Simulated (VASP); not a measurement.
A run of VASP 6.6.1:

File POSCAR:

```
LaAs
1.0
    0.0000000000      3.0860970000      3.0860970000
    3.0860970000      0.0000000000      3.0860970000
    3.0860970000      3.0860970000      0.0000000000
As La
1 1
Direct
    0.0000000000      0.0000000000      0.0000000000
    0.5000000000      0.5000000000      0.5000000000
```

File INCAR.step1:

```
  PREC = Accurate
  ENCUT = 550
  ISMEAR = -5
  SIGMA = 0.1
  LREAL = F
  LASPH = T
  NELM = 200
  NBANDS = 15
  GGA = PE
  ALGO = Normal
  EDIFF = 1E-5
  LWAVE = T
  LCHARG = F
  GGA_COMPAT = F
  LMAXMIX = 6
```

The input INCAR.step2:

```
  PREC = Accurate
  ENCUT = 550
  EDIFF = 1E-6
  ISMEAR = -5
  SIGMA = 0.1
  LREAL = F
  LASPH = T
  NELM = 200
  ALGO = Normal
  ISIF = 2
  LWAVE = F
  LCHARG = F
  METAGGA = R2SCAN
  LMIXTAU = T
  NBANDS = 15
  ISTART = 1
  GGA_COMPAT = F
  LMAXMIX = 6
```

The input KPOINTS:

```
regular mesh
0
Gamma
  5 5 5
```

Potentials or basis: VASP PAW PBE potentials, release 64 (As, La).

Command:

```bash
$ cat potpaw_PBE.64/As/POTCAR potpaw_PBE.64/La/POTCAR > POTCAR
$ cp INCAR.step1 INCAR
$ mpirun -np 1 vasp_std > vasp.out
$ cp INCAR.step2 INCAR
$ mpirun -np 1 vasp_std > vasp.out
```

Hardware: 1 thread of Intel Xeon 8481C (shared host).

How long does it take, and how much memory?

Run time: 92 s on 1 thread of Intel Xeon 8481C, on a shared host, peak memory 0.23 GiB. Counts: k points 10.
